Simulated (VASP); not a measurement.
Set up this calculation in VASP 6.6.1, as the native input.

| Item | Value |
| --- | --- |
| Task | single point |
| Functional | PBE |
| Dispersion | D3(BJ) |
| Potentials or basis | VASP PAW PBE potentials, release 64 (P, As) |
| Cutoff | 400 eV |
| k mesh | 9 × 9 × 1 |
| Occupations | gaussian, width 0.02 eV |
| Spin | no spin polarisation |
| Dipole correction | yes |
| Further INCAR settings | ALGO = Normal; EDIFF = 1e-06; NBANDS = 12; NELMDL = -8 |

The structure of AsP lies in POSCAR:

```
AsP
1.0
    3.2570000000      0.0000000000      0.0000000000
   -1.6285000000      2.8206447401      0.0000000000
    0.0000000000      0.0000000000     28.0000000000
P As
1 1
Direct
    0.3333333333      0.6666666667      0.5050714286
    0.6666666667      0.3333333333      0.4949285714
```

The input as run:

INCAR

```
PREC = Accurate ; ENCUT = 400
EDIFF = 1E-6 ; ISMEAR = 0
SIGMA = 0.02 ; LREAL = False
LASPH = True ; NELM = 120
ALGO = Normal ; ISIF = 2
LWAVE = False ; LCHARG = False
LDIPOL = True ; IDIPOL = 3
DIPOL = 0.5 0.5 0.500 ; GGA = PE
IVDW = 12 ; NBANDS = 12
GGA_COMPAT = False ; NELMDL = -8
```

KPOINTS

```
Automatic mesh
0
Gamma
  9 9 1
```

Potentials or basis: VASP PAW PBE potentials, release 64 (P, As).

The run is started by

```console
$ cat potpaw_PBE.64/P/POTCAR potpaw_PBE.64/As/POTCAR > POTCAR
$ mpirun -np 1 vasp_std > vasp.out
```

It gave:

```json
{
 "Largest force": "4.394 eV/Å",
 "Band gap on the k mesh": "zero (bands 5 and 6 overlap by 2.32 eV)",
 "Dispersion energy per atom": "-0.245 eV"
}
```

Run time: 92 s on 1 thread of Intel Xeon 8259CL, on a shared host, peak memory 0.31 GiB.
